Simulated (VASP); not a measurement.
# Mg: single point with LDA

Mg:

```
Mg
1.0
     0.00000    2.90057    2.90057
     2.90057    0.00000    2.90057
     2.90057    2.90057    0.00000
Mg
2
Direct
  0.87500 0.87500 0.87500
  0.12500 0.12500 0.12500
```

This isn't the form of Mg at room conditions, which is hcp.

| Item | Value |
| --- | --- |
| Program | VASP 6.6.1 |
| Task | single point |
| Functional | LDA |
| Potentials or basis | VASP PAW LDA potentials, release 64 (Mg) |
| Cutoff | 520 eV |
| k mesh | 15 × 15 × 15 |
| Occupations | fermi-dirac, width 0.08 eV |
| Spin | no spin polarisation |

```json
{
 "Pressure": "12.4 GPa",
 "Band gap on the k mesh": "zero (bands 2 and 3 overlap by 5.70 eV)"
}
```

Levels at points of the mesh, in eV from the Fermi level:
| k point | band 1 | band 2 | band 3 | band 4 | band 5 | band 6 | band 7 |
| --- | --- | --- | --- | --- | --- | --- | --- |
| (0.00, 0.00, 0.00) | -6.63 | 4.57 | 4.57 | 4.57 | 5.51 | 5.51 | 5.51 |

Run time: 29 s on 1 thread of Intel(R) Xeon(R) Platinum 8259CL CPU @ 2.50GHz (Skylake/Cascade Lake), with other jobs on the host, peak memory 0.18 GiB.

Caveat: the cell stands under pressure.
